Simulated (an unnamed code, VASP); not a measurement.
# One calculation of Al2O3, two programs

```
CELL_PARAMETERS angstrom
2.58971 1.49517 3.76924
-2.58971 1.49517 3.76924
0.00000 -2.99034 3.76924
ATOMIC_POSITIONS crystal
Al 0.85594 0.85594 0.85594
Al 0.64406 0.64406 0.64406
Al 0.14406 0.14406 0.14406
Al 0.35594 0.35594 0.35594
O 0.05616 0.44384 0.75000
O 0.75000 0.05616 0.44384
O 0.44384 0.75000 0.05616
O 0.94384 0.55616 0.25000
O 0.25000 0.94384 0.55616
O 0.55616 0.25000 0.94384
```

Alike in both runs: task single point; functional PBE; k mesh 6 × 6 × 6; occupations gaussian, width 0.05 eV; no spin polarisation.

|  | VASP | unnamed code |
| --- | --- | --- |
| version | VASP 6.6.1 | unnamed code |
| potentials or method | VASP PAW PBE potentials, release 64 (Al, O) | scalar-relativistic, plane waves, PAW |
| plane-wave cutoff (eV) | 520 | 520 |
| valence electrons in the cell | 48 | 48 |

VASP gave:

* gap on the k mesh at the Fermi level (eV): 3.42
* least direct gap on the mesh (eV): 3.42
* pressure (GPa): -0.9
* traceless stress, the component that is largest in VASP (GPa): 48.48
* rms of the force components (eV/Å): 0.493

Task: Estimate the unnamed code's values.

Result: gap on the k mesh at the Fermi level (eV): 3.43; least direct gap on the mesh (eV): 3.43; pressure (GPa): -0.8; traceless stress, the component that is largest in VASP (GPa): 48.49; rms of the force components (eV/Å): 0.490.

Atom by atom the forces differ by 0.006 eV/Å (rms over components).

Run times:

|  | VASP | unnamed code |
| --- | --- | --- |
| wall time | not given | 9.9 s |
| run on | 1 core | 2 threads |
| processor | AMD EPYC 9R45 (Zen 5) | Arm Neoverse N1 |
| launch command | `mpirun -np 1 vasp_std > vasp.out` | `dft run input.yaml --threads 2 --pin off --max-ram 4096MiB --backend cpu --events-out ev --progress --plain --runs-dir out` |

Each time is that of a single run on a host shared with other jobs, which can slow it. A time includes anything else that the run computed. The unnamed code was a development build. These times show the scale of the cost.
